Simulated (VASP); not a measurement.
# KAl3Pb2 (R32) in VASP: single point with PBE

Aim: the single point of KAl3Pb2 with PBE.

All numbers are computed with VASP 6.6.1; they aren't measurements. Logs are shortened: lines on timing, memory, paths and dates and some standing lists are left out, and cuts for length are marked.

### Step 1. The cell of the first run

The typed cell holds 6 atoms: a = 7.057 Å, b = 7.057 Å, c = 7.057 Å, α = 52.47°, β = 52.47°, γ = 52.47°.

The cell was generated, and may not be a known phase.

### Step 2. Single point, PBE

INCAR

```
SYSTEM = KAl3Pb2
PREC     = Accurate       ! precision mode
ENCUT    = 500            ! plane-wave cutoff, eV
EDIFF    = 1E-6           ! SCF threshold, eV
ISMEAR   = 0              ! smearing method
SIGMA    = 0.2            ! smearing width, eV
LREAL    = .FALSE.        ! projectors in reciprocal space
LASPH    = .TRUE.         ! aspherical terms in the spheres
NELM     = 120            ! most SCF steps
ALGO     = Normal         ! electronic algorithm
ISIF     = 2              ! what is computed and relaxed
LWAVE    = .FALSE.        ! write WAVECAR
LCHARG   = .FALSE.        ! write CHGCAR
GGA      = PE             ! functional
NBANDS   = 32             ! bands
GGA_COMPAT= .FALSE.
```

KPOINTS

```
regular mesh
0
G
  3 3 3
  0 0 0
```

POSCAR

```
KAl3Pb2
1.0
    3.1192159443      1.8008801651      6.0683322859
   -3.1192159443      1.8008801651      6.0683322859
    0.0000000000     -3.6017603302      6.0683322859
K Al Pb
1 3 2
Direct
    0.0000000000      0.0000000000      0.0000000000
    0.5003447616      0.4996552384      0.0000000000
    0.0000000000      0.5003447616      0.4996552384
    0.4996552384      0.0000000000      0.5003447616
    0.7913900889      0.7913900889      0.7913900889
    0.2086099111      0.2086099111      0.2086099111
```

Potentials or basis: VASP PAW PBE potentials, release 64 (K_sv, Al, Pb_d).

Run with:

```
cat potpaw_PBE.64/K_sv/POTCAR potpaw_PBE.64/Al/POTCAR potpaw_PBE.64/Pb_d/POTCAR > POTCAR
mpirun -np 1 vasp_std > vasp.out
```

OUTCAR:

```text
SYSTEM = KAl3Pb2
   PREC = Accurate
   ENCUT = 500
   EDIFF = 1E-6
   ISMEAR = 0
   LREAL = .FALSE.
   LASPH = .TRUE.
   NELM = 120
   ISIF = 2
   GGA = PE

 ion  position               nearest neighbor table
   1  0.000  0.000  0.000-   3 3.12   4 3.12   2 3.12   3 3.12   4 3.12   2 3.12   6 3.80   5 3.80

   2  0.500  0.500  0.000-   5 2.90   6 2.90   1 3.12   4 3.12   3 3.12   4 3.12   3 3.12   1 3.12

   3  0.000  0.500  0.500-   5 2.90   6 2.90   1 3.12   2 3.12   2 3.12   4 3.12   4 3.12   1 3.12

   4  0.500  0.000  0.500-   6 2.90   5 2.90   1 3.12   2 3.12   2 3.12   3 3.12   3 3.12   1 3.12

   5  0.791  0.791  0.791-   2 2.90   3 2.90   4 2.90   1 3.80   6 3.91   6 3.91   6 3.91
   6  0.209  0.209  0.209-   2 2.90   4 2.90   3 2.90   1 3.80   5 3.91   5 3.91   5 3.91

  LATTYP: Found a trigonal (rhomboedric) cell.
 ALAT       =     7.0567226252
 COS(alpha) =     0.6092357849

  Lattice vectors:

 A1 = (   3.1192159443,   1.8008801651,   6.0683322859)
 A2 = (  -3.1192159443,   1.8008801651,   6.0683322859)
 A3 = (   0.0000000000,  -3.6017603302,   6.0683322859)

Analysis of symmetry for initial positions (statically):
=====================================================================
 Subroutine PRICEL returns:
 Original cell was already a primitive cell.

 Routine SETGRP: Setting up the symmetry group for a
 trigonal (rhombohedral) supercell.

 Subroutine GETGRP returns: Found  6 space group operations
 (whereof  6 operations were pure point group operations)
 out of a pool of 12 trial point group operations.

The static configuration has the point symmetry D_3 .

Analysis of symmetry for dynamics (positions and initial velocities):
=====================================================================
 Subroutine PRICEL returns:
 Original cell was already a primitive cell.

 Routine SETGRP: Setting up the symmetry group for a
 trigonal (rhombohedral) supercell.

 Subroutine GETGRP returns: Found  6 space group operations
 (whereof  6 operations were pure point group operations)
 out of a pool of 12 trial point group operations.

The dynamic configuration has the point symmetry D_3 .

 Subroutine INISYM returns: Found  6 space group operations
 (whereof  6 operations are pure point group operations),
 and found     1 'primitive' translations

----------------------------------------------------------------------------------------

                                     Primitive cell

  volume of cell :     204.5271

  direct lattice vectors                    reciprocal lattice vectors
     3.119215944  1.800880165  6.068332286     0.160296693  0.092547339  0.054929974
    -3.119215944  1.800880165  6.068332286    -0.160296693  0.092547339  0.054929974
     0.000000000 -3.601760330  6.068332286     0.000000000 -0.185094677  0.054929974

  length of vectors
     7.056722625  7.056722625  7.056722625     0.193073410  0.193073410  0.193073410

  position of ions in fractional coordinates (direct lattice)
     0.000000000  0.000000000  0.000000000
     0.500344762  0.499655238  0.000000000
     0.000000000  0.500344762  0.499655238
     0.499655238  0.000000000  0.500344762
     0.791390089  0.791390089  0.791390089
     0.208609911  0.208609911  0.208609911

  ion indices of the primitive-cell ions
   primitive index   ion index
                 1           1
                 2           2
                 3           3
                 4           4
                 5           5
                 6           6

----------------------------------------------------------------------------------------

 KPOINTS: regular mesh

Automatic generation of k-mesh.
 Grid dimensions read from file:
 generate k-points for:    3    3    3

 Generating k-lattice:

  Cartesian coordinates                     Fractional coordinates (reciprocal lattice)
     0.053432231  0.030849113  0.018309991     0.333333333  0.000000000 -0.000000000
    -0.053432231  0.030849113  0.018309991     0.000000000  0.333333333 -0.000000000
     0.000000000 -0.061698226  0.018309991    -0.000000000 -0.000000000  0.333333333

  Length of vectors
     0.064357803  0.064357803  0.064357803

  Shift w.r.t. Gamma in fractional coordinates (k-lattice)
     0.000000000  0.000000000  0.000000000

 Subroutine IBZKPT returns following result:
 ===========================================

 Found      6 irreducible k-points:

 Following reciprocal coordinates:
            Coordinates               Weight
  0.000000  0.000000  0.000000      1.000000
  0.333333 -0.000000 -0.000000      6.000000
  0.333333  0.333333 -0.000000      6.000000
 -0.333333  0.333333  0.000000      6.000000
  0.333333  0.333333  0.333333      2.000000
 -0.333333  0.333333  0.333333      6.000000
   k-points           NKPTS =      6   k-points in BZ     NKDIM =      6   number of bands    NBANDS=     32
   number of dos      NEDOS =    301   number of ions     NIONS =      6
   total plane-waves  NPLWV = 157464
   dimension x,y,z NGX =    54 NGY =   54 NGZ =   54
   dimension x,y,z NGXF=   108 NGYF=  108 NGZF=  108
   ions per type =               1   3   2
   NGX,Y,Z   is equivalent  to a cutoff of  12.72, 12.72, 12.72 a.u.
   NGXF,Y,Z  is equivalent  to a cutoff of  25.44, 25.44, 25.44 a.u.
 SYSTEM =  KAl3Pb2
   PREC   = accura    normal or accurate (medium, high low for compatibility)
   ISTART =      0    job   : 0-new  1-cont  2-samecut
   ICHARG =      2    charge: 1-file 2-atom 10-const
   ISPIN  =      1    spin polarized calculation?
   LNONCOLLINEAR =      F non collinear calculations
   LSORBIT =      F    spin-orbit coupling
   LASPH  =      T    aspherical Exc in radial PAW
   ENCUT  =  500.0 eV  36.75 Ry    6.06 a.u.  12.87 12.87 12.87*2*pi/ulx,y,z
   NELM   =    120;   NELMIN=  2; NELMDL= -5     # of ELM steps
   EDIFF  = 0.1E-05   stopping-criterion for ELM
   LREAL  =      F    real-space projection
   EDIFFG = 0.1E-04   stopping-criterion for IOM
   NSW    =      0    number of steps for IOM
   IBRION =     -1    ionic relax: 0-MD 1-quasi-New 2-CG
   NFREE  =      0    steps in history (QN), initial steepest desc. (CG)
   ISIF   =      2    stress and relaxation
   ISYM   =      2    0-nonsym 1-usesym 2-fastsym
   POTIM  = 0.5000    time-step for ionic-motion
   TEBEG  =    0.0;   TEEND  =   0.0 temperature during run
   PSTRESS=    0.0 pullay stress
   NELECT =      46.0000    total number of electrons
   NUPDOWN=      -1.0000    fix difference up-down
   EMIN   =  10.00;   EMAX   =-10.00  energy-range for DOS
   EFERMI =   0.00;   METHOD = LEGACY
   ISMEAR =     0;   SIGMA  =   0.20  broadening in eV -4-tet -1-fermi 0-gaus
   EFERMI_NEDOS =   21; number of points for ismear=-14 and -15
   IALGO  =     38    algorithm
   IMIX   =      4    mixing-type and parameters
     AMIX     =   0.40;   BMIX     =  1.00
     AMIX_MAG =   1.60;   BMIX_MAG =  1.00
  volume/ion in A,a.u.               =      34.09       230.04
  Fermi-wavevector in a.u.,A,eV,Ry     =   0.995582  1.881378 13.485878  0.991184
  Thomas-Fermi vector in A             =   2.127612
   LORBIT       =      0    0 simple, 1 ext, 2 COOP (PROOUT), +10 PAW based schemes
   GGA     = PE    functional components
   LHFCALC =     F    Hartree Fock is set to
   AEXX    =    0.0000 exact exchange contribution
   IVDW    =     0    specifies the selected vdW correction
   LEPSILON=     F    determine dielectric tensor
   LRPA    =     F    only Hartree local field effects (RPA)
 non-spin polarized calculation
 Gauss-broadening in eV      SIGMA  =   0.20
  energy-cutoff  :      500.00
  volume of cell :      204.53
 maximum number of plane-waves:      5207
 NGX is ok and might be reduce to    54

 number of electron      45.9999998 magnetization

 Free energy of the ion-electron system (eV)
  ---------------------------------------------------
  ext. energy  EPLUGINS =         0.00000000
  ---------------------------------------------------
  free energy    TOTEN  =       -16.11012196 eV

  energy without entropy =      -16.05690222  energy(sigma->0) =      -16.08351209

 E-fermi :   3.2661     XC(G=0):  -8.0743

 val. band max:        3.1946125659   @ k =  -0.3333   0.3333   0.0000
 cond. band min:       3.3772201902   @ k =  -0.3333   0.3333   0.0000
 fundamental gap:      0.1826076243
 Fermi energy:         3.2661435247

 k-point     1 :       0.0000    0.0000    0.0000
  band No.  band energies     occupation
      1     -27.5691      2.00000
      2     -13.6315      2.00000
      3     -13.6315      2.00000
      4     -13.5900      2.00000
      5     -13.5900      2.00000
      6     -13.5895      2.00000
[... 24 lines left out ...]
     31       8.0730      0.00000
     32       8.5144      0.00000

 k-point     2 :       0.3333   -0.0000   -0.0000
  band No.  band energies     occupation
      1     -27.5690      2.00000
      2     -13.6292      2.00000
      3     -13.6239      2.00000
      4     -13.6021      2.00000
      5     -13.5894      2.00000
      6     -13.5861      2.00000
[... 24 lines left out ...]
     31       7.0556      0.00000
     32       8.1226      0.00000

 k-point     3 :       0.3333    0.3333   -0.0000
  band No.  band energies     occupation
      1     -27.5690      2.00000
      2     -13.6314      2.00000
      3     -13.6213      2.00000
      4     -13.6015      2.00000
      5     -13.5865      2.00000
      6     -13.5864      2.00000
[... 24 lines left out ...]
     31       7.2740      0.00000
     32       7.7950      0.00000

 k-point     4 :      -0.3333    0.3333    0.0000
  band No.  band energies     occupation
      1     -27.5689      2.00000
      2     -13.6304      2.00000
      3     -13.6131      2.00000
      4     -13.6108      2.00000
      5     -13.5879      2.00000
      6     -13.5787      2.00000
[... 24 lines left out ...]
     31       6.8294      0.00000
     32       7.5333      0.00000

 k-point     5 :       0.3333    0.3333    0.3333
  band No.  band energies     occupation
      1     -27.5691      2.00000
      2     -13.6291      2.00000
      3     -13.6291      2.00000
      4     -13.5907      2.00000
      5     -13.5907      2.00000
      6     -13.5899      2.00000
[... 24 lines left out ...]
     31       6.7509      0.00000
     32       7.3604      0.00000

 k-point     6 :      -0.3333    0.3333    0.3333
  band No.  band energies     occupation
      1     -27.5690      2.00000
      2     -13.6290      2.00000
      3     -13.6224      2.00000
      4     -13.6005      2.00000
      5     -13.5891      2.00000
      6     -13.5862      2.00000
[... 24 lines left out ...]
     31       7.1749      0.00000
     32       7.5617      0.00000

------------------------ aborting loop because EDIFF is reached ----------------------------------------

  FORCE on cell =-STRESS in cart. coord.  units (eV):
  Direction    XX          YY          ZZ          XY          YZ          ZX
  --------------------------------------------------------------------------------------
  -------------------------------------------------------------------------------------
  Total        0.0906477      0.0906477      0.3027108      0.0000000      0.0000000      0.0000000
  in kB        0.7100955      0.7100955      2.3713060      0.0000000      0.0000000      0.0000000
  external PRESSURE =       1.2638323 kB  Pullay stress =       0.0000000 kB

 VOLUME and BASIS-vectors are now :
 -----------------------------------------------------------------------------
  energy-cutoff  :      500.00
  volume of cell :      204.53
      direct lattice vectors                 reciprocal lattice vectors
     3.119215944  1.800880165  6.068332286     0.160296693  0.092547339  0.054929974
    -3.119215944  1.800880165  6.068332286    -0.160296693  0.092547339  0.054929974
     0.000000000 -3.601760330  6.068332286     0.000000000 -0.185094677  0.054929974

 POSITION                                       TOTAL-FORCE (eV/Angst)
 -----------------------------------------------------------------------------------
      0.00000      0.00000      0.00000        -0.000000     -0.000000      0.000000
      0.00215      1.80088      6.06833        -0.009049     -0.000000     -0.000000
     -1.56068     -0.89858      6.06833         0.004525     -0.007837      0.000000
      1.55853     -0.90230      6.06833         0.004525      0.007837      0.000000
      0.00000      0.00000     14.40725        -0.000000     -0.000000     -0.017684
      0.00000      0.00000      3.79774        -0.000000     -0.000000      0.017684
 -----------------------------------------------------------------------------------
    total drift:                               -0.000000     -0.000000      0.000000

  FREE ENERGIE OF THE ION-ELECTRON SYSTEM (eV)
  ---------------------------------------------------
  free  energy   TOTEN  =       -16.1101219555 eV

  energy  without entropy=      -16.0569022161  energy(sigma->0) =      -16.08351209
```

Wall time 2.6 min (1 thread of Intel Xeon 8481C, shared host); peak memory 0.4 GiB.

Results:

| Item | Value |
| --- | --- |
| Free energy | -16.1101 eV |
| Pressure | 0.1 GPa |
| Largest force | 0.018 eV/Å |

Forces in eV/Å, atoms in the order of the input:
```
K    0.000  0.000  0.000
Al  -0.009  0.000  0.000
Al   0.005 -0.008  0.000
Al   0.005  0.008  0.000
Pb   0.000  0.000 -0.018
Pb   0.000  0.000  0.018
```

Stress tensor (GPa, compression positive):
```
0.07 0.00 0.00
0.00 0.07 0.00
0.00 0.00 0.24
```

Caveat: the k points lie up to 0.40 Å⁻¹ apart; spin-orbit coupling is left out, which moves the levels of the heavy elements.
